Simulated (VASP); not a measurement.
# TiCo (Pm-3m) in VASP: a series of runs

The runs below take TiCo through single point, with PBE.

All numbers are computed with VASP 6.6.1; they aren't measurements. Logs are shortened: lines on timing, memory, paths and dates and some standing lists are left out, and cuts for length are marked.

**1. The cell of the first run**

The structure is cubic, space group Pm-3m (No. 221). Conventional cell: a = 2.986 Å, b = 2.986 Å, c = 2.986 Å, α = 90.00°, β = 90.00°, γ = 90.00°. Ti (site symmetry m-3m) has 8 Co at 2.59 Å and 6 Ti at 2.99 Å within 3.4 Å. Within 3.4 Å of Co (site symmetry m-3m) lie 8 Ti at 2.59 Å and 6 Co at 2.99 Å.

**2. Single point, PBE**

INCAR reads:

```
SYSTEM = TiCo
ALGO = Normal ; EDIFF = 1E-6
ENCUT = 600 ; GGA = PE
GGA_COMPAT = .False. ; ISIF = 2
ISMEAR = -1 ; LASPH = .True.
LCHARG = .False. ; LREAL = .False.
LWAVE = .False. ; NBANDS = 29
NELM = 120 ; PREC = Accurate
SIGMA = 0.05
```

KPOINTS reads:

```
k-points
0
Gamma
  10 10 5
  0 0 0
```

POSCAR reads:

```
TiCo
1.0
    2.9861109900      0.0000000000      0.0000000000
    0.0000000000      2.9861109900      0.0000000000
    0.0000000000      0.0000000000      5.9722219800
Ti Co
2 2
Direct
    0.0000000000      0.0000000000      0.0000000000
    0.0000000000      0.0000000000      0.5000000000
    0.5000000000      0.5000000000      0.2500000000
    0.5000000000      0.5000000000      0.7500000000
```

Potentials or basis: VASP PAW PBE potentials, release 64 (Ti_sv, Co).

The run is started by

```bash
cat potpaw_PBE.64/Ti_sv/POTCAR potpaw_PBE.64/Co/POTCAR > POTCAR
mpirun -np 1 vasp_std > vasp.out
```

OUTCAR:

```text
SYSTEM = TiCo
   EDIFF = 1E-6
   ENCUT = 600
   GGA = PE
   ISIF = 2
   ISMEAR = -1
   LASPH = .True.
   LREAL = .False.
   NELM = 120
   PREC = Accurate

 ion  position               nearest neighbor table
   1  0.000  0.000  0.000-   3 2.59   4 2.59   3 2.59   4 2.59   3 2.59   4 2.59   3 2.59   4 2.59

   2  0.000  0.000  0.500-   3 2.59   4 2.59   3 2.59   4 2.59   3 2.59   4 2.59   3 2.59   4 2.59

   3  0.500  0.500  0.250-   1 2.59   2 2.59   1 2.59   2 2.59   1 2.59   2 2.59   1 2.59   2 2.59
                             4 2.99   4 2.99
   4  0.500  0.500  0.750-   1 2.59   2 2.59   1 2.59   2 2.59   1 2.59   2 2.59   1 2.59   2 2.59
                             3 2.99   3 2.99

  LATTYP: Found a simple tetragonal cell.
 ALAT       =     2.9861109900
 C/A-ratio  =     2.0000000000

  Lattice vectors:

 A1 = (   2.9861109900,   0.0000000000,   0.0000000000)
 A2 = (   0.0000000000,   2.9861109900,   0.0000000000)
 A3 = (   0.0000000000,   0.0000000000,   5.9722219800)

Analysis of symmetry for initial positions (statically):
=====================================================================
 Subroutine PRICEL returns following result:

  LATTYP: Found a simple cubic cell.
 ALAT       =     2.9861109900

  Lattice vectors:

 A1 = (   2.9861109900,   0.0000000000,   0.0000000000)
 A2 = (   0.0000000000,   2.9861109900,   0.0000000000)
 A3 = (   0.0000000000,   0.0000000000,   2.9861109900)

   2 primitive cells build up your supercell.

 Routine SETGRP: Setting up the symmetry group for a
 simple tetragonal supercell.

 Subroutine GETGRP returns: Found 16 space group operations
 (whereof 16 operations were pure point group operations)
 out of a pool of 16 trial point group operations.

The static configuration has the point symmetry D_4h.

Analysis of symmetry for dynamics (positions and initial velocities):
=====================================================================
 Subroutine PRICEL returns following result:

  LATTYP: Found a simple cubic cell.
 ALAT       =     2.9861109900

  Lattice vectors:

 A1 = (   2.9861109900,   0.0000000000,   0.0000000000)
 A2 = (   0.0000000000,   2.9861109900,   0.0000000000)
 A3 = (   0.0000000000,   0.0000000000,   2.9861109900)

   2 primitive cells build up your supercell.

 Routine SETGRP: Setting up the symmetry group for a
 simple tetragonal supercell.

[... 101 lines left out ...]
   LASPH  =      T    aspherical Exc in radial PAW
   ENCUT  =  600.0 eV  44.10 Ry    6.64 a.u.   5.96  5.96 11.93*2*pi/ulx,y,z
   NELM   =    120;   NELMIN=  2; NELMDL= -5     # of ELM steps
   EDIFF  = 0.1E-05   stopping-criterion for ELM
   LREAL  =      F    real-space projection
   EDIFFG = 0.1E-04   stopping-criterion for IOM
   NSW    =      0    number of steps for IOM
   IBRION =     -1    ionic relax: 0-MD 1-quasi-New 2-CG
   NFREE  =      0    steps in history (QN), initial steepest desc. (CG)
   ISIF   =      2    stress and relaxation
   ISYM   =      2    0-nonsym 1-usesym 2-fastsym
   POTIM  = 0.5000    time-step for ionic-motion
   TEBEG  =    0.0;   TEEND  =   0.0 temperature during run
   PSTRESS=    0.0 pullay stress
   NELECT =      42.0000    total number of electrons
   NUPDOWN=      -1.0000    fix difference up-down
   EMIN   =  10.00;   EMAX   =-10.00  energy-range for DOS
   EFERMI =   0.00;   METHOD = LEGACY
   ISMEAR =    -1;   SIGMA  =   0.05  broadening in eV -4-tet -1-fermi 0-gaus
   EFERMI_NEDOS =   21; number of points for ismear=-14 and -15
   IALGO  =     38    algorithm
   IMIX   =      4    mixing-type and parameters
     AMIX     =   0.40;   BMIX     =  1.00
     AMIX_MAG =   1.60;   BMIX_MAG =  1.00
  volume/ion in A,a.u.               =      13.31        89.84
  Fermi-wavevector in a.u.,A,eV,Ry     =   1.512546  2.858298 31.127355  2.287796
  Thomas-Fermi vector in A             =   2.622456
   LORBIT       =      0    0 simple, 1 ext, 2 COOP (PROOUT), +10 PAW based schemes
   GGA     = PE    functional components
   LHFCALC =     F    Hartree Fock is set to
   AEXX    =    0.0000 exact exchange contribution
   IVDW    =     0    specifies the selected vdW correction
   LEPSILON=     F    determine dielectric tensor
   LRPA    =     F    only Hartree local field effects (RPA)
 non-spin polarized calculation
  energy-cutoff  :      600.00
  volume of cell :       53.25
 maximum number of plane-waves:      1806
 NGX is ok and might be reduce to    24

 number of electron      41.9999966 magnetization

 Free energy of the ion-electron system (eV)
  ---------------------------------------------------
  ext. energy  EPLUGINS =         0.00000000
  ---------------------------------------------------
  free energy    TOTEN  =       -31.29206918 eV

  energy without entropy =      -31.24711248  energy(sigma->0) =      -31.26959083

 E-fermi :   9.9299     XC(G=0): -12.5719

 val. band max:        9.9295781117   @ k =   0.4000   0.3000   0.4000
 cond. band min:       9.9501255648   @ k =   0.4000   0.0000   0.4000
 fundamental gap:      0.0205474531
 Fermi energy:         9.9298571519

 k-point     1 :       0.0000    0.0000    0.0000
  band No.  band energies     occupation
      1     -47.3044      2.00000
      2     -47.2728      2.00000
      3     -23.6941      2.00000
      4     -23.3959      2.00000
      5     -23.3959      2.00000
      6     -23.3959      2.00000
[... 757 lines left out ...]
     28      11.6069      0.00000
     29      12.3123      0.00000

 [... further k-points ...]

------------------------ aborting loop because EDIFF is reached ----------------------------------------

  FORCE on cell =-STRESS in cart. coord.  units (eV):
  Direction    XX          YY          ZZ          XY          YZ          ZX
  --------------------------------------------------------------------------------------
  -------------------------------------------------------------------------------------
  Total       -0.9851484     -0.9851484     -0.9852572      0.0000000      0.0000000     -0.0000000
  in kB      -29.6390571    -29.6390571    -29.6423321      0.0000000      0.0000000     -0.0000000
  external PRESSURE =     -29.6401488 kB  Pullay stress =       0.0000000 kB

 VOLUME and BASIS-vectors are now :
 -----------------------------------------------------------------------------
  energy-cutoff  :      600.00
  volume of cell :       53.25
      direct lattice vectors                 reciprocal lattice vectors
     2.986110990  0.000000000  0.000000000     0.334883735  0.000000000  0.000000000
     0.000000000  2.986110990  0.000000000     0.000000000  0.334883735  0.000000000
     0.000000000  0.000000000  5.972221980     0.000000000  0.000000000  0.167441867

 POSITION                                       TOTAL-FORCE (eV/Angst)
 -----------------------------------------------------------------------------------
      0.00000      0.00000      0.00000         0.000000      0.000000      0.000000
      0.00000      0.00000      2.98611         0.000000      0.000000     -0.000000
      1.49306      1.49306      1.49306        -0.000000     -0.000000      0.000000
      1.49306      1.49306      4.47917        -0.000000     -0.000000      0.000000
 -----------------------------------------------------------------------------------
    total drift:                                0.000000     -0.000000     -0.000000

  FREE ENERGIE OF THE ION-ELECTRON SYSTEM (eV)
  ---------------------------------------------------
  free  energy   TOTEN  =       -31.2920691780 eV

  energy  without entropy=      -31.2471124844  energy(sigma->0) =      -31.26959083
```

OSZICAR:

```text
N       E                     dE             d eps       ncg     rms          rms(c)
DAV:   1     0.434359839655E+03    0.43436E+03   -0.21971E+04  3662   0.208E+03
DAV:   2     0.804716534891E+01   -0.42631E+03   -0.41616E+03  3669   0.495E+02
DAV:   3    -0.330718214700E+02   -0.41119E+02   -0.39913E+02  5859   0.153E+02
DAV:   4    -0.358353855952E+02   -0.27636E+01   -0.27336E+01  5260   0.340E+01
DAV:   5    -0.359714835696E+02   -0.13610E+00   -0.13607E+00  5091   0.630E+00    0.183E+01
DAV:   6    -0.322017065900E+02    0.37698E+01   -0.25816E+01  4654   0.548E+01    0.969E+00
DAV:   7    -0.391495131455E+02   -0.69478E+01   -0.50749E+01  6117   0.547E+01    0.385E+01
DAV:   8    -0.312504069384E+02    0.78991E+01   -0.27476E+01  5183   0.443E+01    0.252E+00
DAV:   9    -0.313183400648E+02   -0.67933E-01   -0.67913E-01  5076   0.616E+00    0.292E+00
DAV:  10    -0.313134049288E+02    0.49351E-02   -0.33745E-01  4812   0.547E+00    0.115E+00
DAV:  11    -0.312981800506E+02    0.15225E-01   -0.48467E-02  4850   0.206E+00    0.745E-01
DAV:  12    -0.312937217239E+02    0.44583E-02   -0.90005E-03  5166   0.825E-01    0.295E-01
DAV:  13    -0.312921597387E+02    0.15620E-02   -0.51496E-03  4898   0.554E-01    0.111E-01
DAV:  14    -0.312920689230E+02    0.90816E-04   -0.50435E-04  5498   0.146E-01    0.386E-02
DAV:  15    -0.312920787529E+02   -0.98299E-05   -0.13404E-04  4749   0.121E-01    0.347E-02
DAV:  16    -0.312920696613E+02    0.90916E-05   -0.49283E-05  5020   0.787E-02    0.672E-03
DAV:  17    -0.312920691780E+02    0.48326E-06   -0.12582E-06  2618   0.114E-02
   1 F= -.31292069E+02 E0= -.31269591E+02  d E =-.449567E-01
```

It took 2.8 min on 1 thread of Oxide Virtual Turin-like, shared host; peak memory 0.21 GiB.

Results:

```yaml
Free_energy: -31.2921 eV
Pressure: -3.0 GPa
Band_gap_on_the_k_mesh: zero (bands 21 and 22 overlap by 1.22 eV)
```

Levels at points of the mesh, in eV from the Fermi level:
```csv
k point,band 18,band 19,band 20,band 21,band 22,band 23,band 24,band 25
"(0.00, 0.00, 0.00)",-1.47,-1.47,-1.05,-0.81,0.09,0.61,0.61,0.75
"(0.50, 0.00, 0.00)",-1.05,-0.81,-0.61,-0.17,0.09,0.61,0.61,0.62
"(0.50, 0.50, 0.00)",-2.11,-0.61,-0.58,-0.58,-0.17,0.62,0.62,1.19
```

Caveat: the run has no spin polarisation. Spin polarisation is off, so any magnetic state and its effect on volume and gap are missing.

**3. Single point, PBE, collinear spin, ferromagnetic start**

INCAR reads:

```
PREC     = Accurate       # precision mode
ENCUT    = 600            # plane-wave cutoff, eV
EDIFF    = 1E-6           # SCF threshold, eV
ISMEAR   = -1             # smearing method
SIGMA    = 0.05           # smearing width, eV
LREAL    = False          # projectors in reciprocal space
LASPH    = True           # aspherical terms in the spheres
NELM     = 200            # most SCF steps
ALGO     = Normal         # electronic algorithm
ISIF     = 2              # what is computed and relaxed
LWAVE    = False          # write WAVECAR
LCHARG   = False          # write CHGCAR
ISPIN    = 2              # spin polarisation
MAGMOM   = 0 0 2.5 2.5    # initial moments
LORBIT   = 11             # projections on sites
LMAXMIX  = 4              # l up to which the mixer works
GGA      = PE             # functional
NBANDS   = 33             # bands
GGA_COMPAT= False
```

KPOINTS reads:

```
regular mesh
0
Gamma
  10 10 5
```

POSCAR is that of step 2.

Potentials or basis: VASP PAW PBE potentials, release 64 (Ti_sv, Co).

The run is started by

```bash
cat potpaw_PBE.64/Ti_sv/POTCAR potpaw_PBE.64/Co/POTCAR > POTCAR
mpirun -np 1 vasp_std > vasp.out
```

Run time: 4.6 min. Hardware: 1 thread of Oxide Virtual Turin-like, shared host; peak memory 0.29 GiB.

It converged, with:

- Free energy: -31.3718 eV
- Pressure: -0.6 GPa
- Net moment: 1.72 μB per cell
- Site moments: Ti -0.04; Co +0.95 μB
- Valence electrons inside the program's atomic spheres: Ti 10.29; Co 8.29

Levels at points of the mesh, in eV from the Fermi level:
Spin up:
```csv
k point,band 18,band 19,band 20,band 21,band 22,band 23,band 24,band 25,band 26,band 27
"(0.00, 0.00, 0.00)",-1.89,-1.89,-1.54,-0.70,-0.63,0.47,0.47,0.66,0.66,2.22
"(0.50, 0.00, 0.00)",-1.54,-1.53,-0.80,-0.70,-0.63,0.62,0.62,0.66,0.66,1.09
"(0.50, 0.50, 0.00)",-2.09,-1.53,-1.50,-1.50,-0.80,0.62,0.62,1.09,2.43,2.43
```
Spin down:
```tsv
k point	band 17	band 18	band 19	band 20	band 21	band 22	band 23	band 24
(0.00, 0.00, 0.00)	-1.33	-1.33	-1.33	-0.90	-0.82	0.59	0.65	0.65
(0.50, 0.00, 0.00)	-1.41	-0.90	-0.82	0.00	0.29	0.59	0.59	0.59
(0.50, 0.50, 0.00)	-2.10	-2.10	0.00	0.03	0.03	0.29	0.59	0.59
```

(Part 1 of 2 ends here.)

The gap in the log of VASP goes by the Fermi energy; the results here count the filled bands.